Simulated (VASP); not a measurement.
A run of VASP 6.6.1 is set up as follows.

INCAR

```
SYSTEM = Ta2H3
PREC = Accurate ; ENCUT = 500
EDIFF = 1E-6 ; ISMEAR = 0
SIGMA = 0.1 ; LREAL = .False.
LASPH = .True. ; NELM = 120
ALGO = Normal ; ISIF = 2
LWAVE = .False. ; LCHARG = .False.
GGA = PE ; NBANDS = 20
GGA_COMPAT = .False.
```

KPOINTS

```
Automatic mesh
0
Gamma
  12 12 8
  0 0 0
```

POSCAR

```
Ta2H3
1.0
    3.1200984535      0.0000000000      0.0000000000
   -1.5600492268      2.7020845231      0.0000000000
    0.0000000000      0.0000000000      5.5988576969
Ta H
2 3
Direct
    0.0000000000      0.0000000000      0.7556413943
    0.0000000000      0.0000000000      0.2443586057
    0.5000000000      0.0000000000      0.0000000000
    0.0000000000      0.5000000000      0.0000000000
    0.5000000000      0.5000000000      0.0000000000
```

Potentials or basis: VASP PAW PBE potentials, release 64 (Ta_pv, H).

The run is started by

```console
$ cat potpaw_PBE.64/Ta_pv/POTCAR potpaw_PBE.64/H/POTCAR > POTCAR
$ mpirun -np 1 vasp_std > vasp.out
```

(1) Predict the pressure.

(2) Predict the band gap on the k mesh.

(3) Predict the largest force.

Answers

(1) 0.0 GPa.

(2) zero (an odd number of electrons rules out a gap without spin polarisation).

(3) 0.017 eV/Å.

Caveat: spin-orbit coupling is left out, which moves the levels of the heavy elements; an odd number of electrons without spin polarisation forces a metal; a magnetic or distorted state may lie lower.

The PBE single point behind this (5 atoms in its input) needed 53 s of wall time on one MPI rank of Intel Xeon 8481C. The host was shared, so the time is rough.
